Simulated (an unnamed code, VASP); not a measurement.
# SiGe: VASP beside the unnamed code

```
CELL_PARAMETERS angstrom
4.18126 0.00000 0.00000
-2.09063 3.62108 0.00000
0.00000 0.00000 5.52070
ATOMIC_POSITIONS crystal
Ge 0.33333 0.66667 0.25000
Ge 0.66667 0.33333 0.75000
Si 0.66667 0.33333 0.25000
Si 0.33333 0.66667 0.75000
```

Alike in both runs: task single point; functional HSE06; k mesh 6 × 6 × 2; occupations fermi-dirac, width 0.02 eV; no spin polarisation.

|  | VASP | unnamed code |
| --- | --- | --- |
| version | VASP 6.6.1 | unnamed code |
| potentials or method | VASP PAW PBE potentials, release 64 (Ge_d, Si) | plane waves, PAW |
| plane-wave cutoff (eV) | 520 | 420 |
| valence electrons in the cell | 36 | 36 |

VASP gave:

```
pressure (GPa)                                                : 1.3
traceless stress, the component that is largest in VASP (GPa) : 0.85
```

Problem. Which values does the unnamed code return?

Solution. Pressure (GPa): 1.4; traceless stress, the component that is largest in VASP (GPa): 0.77.

The unnamed code's warnings: filled band counts differ across k points, stress exchange threshold loose, stress scf threshold loose.

The k mesh is coarse, so the values compare programs but aren't converged.

Run times:

- unnamed code: 26 s of wall time on 4 threads of an Arm Neoverse N1, started by `dft run input.yaml --threads 4 --pin off --max-ram 3686MiB --backend cpu --events-out ev --progress --plain --runs-dir out`.

Each run was timed once on a host shared with other jobs, which can slow it. A run may also have computed things that aren't shown. The unnamed code was a development build. These times show the scale of the cost.
